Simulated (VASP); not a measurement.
BN: single point with LDA

BN, a slab with vacuum:

```xyz
2
Lattice="2.3970 0.0000 0.0000 -1.1985 2.0759 0.0000 0.0000 0.0000 28.0000" Properties=species:S:1:pos:R:3 pbc="T T T"
B     0.0000    1.3839   14.0000
N     1.1985    0.6920   14.0000
```

```json
{
  "Program": "VASP 6.6.1",
  "Task": "single point",
  "Functional": "LDA",
  "Potentials or basis": "VASP PAW LDA potentials, release 64 (B, N)",
  "Cutoff": "520 eV",
  "k mesh": "12 × 12 × 1",
  "Occupations": "gaussian, width 0.02 eV",
  "Spin": "no spin polarisation",
  "Dipole correction": "yes",
  "Further INCAR settings": "ALGO = Normal; EDIFF = 1e-06; NBANDS = 11; NELMDL = -8"
}
```

```yaml
Band_gap_on_the_k_mesh: 4.65 eV (least direct gap 4.87 eV)
```

Levels at points of the mesh, in eV from the valence-band top:
```
           k point  band 2  band 3  band 4  band 5  band 6  band 7
(0.00, 0.00, 0.00)   -6.04   -1.19   -1.19    4.65    5.68    5.92
(0.50, 0.00, 0.00)   -9.39   -4.36   -1.06    4.89   11.04   13.05
```

Wall time 51 s on 1 thread of Intel(R) Xeon(R) Platinum 8488C (Sapphire Rapids), with other jobs on the host, peak memory 0.2 GiB.
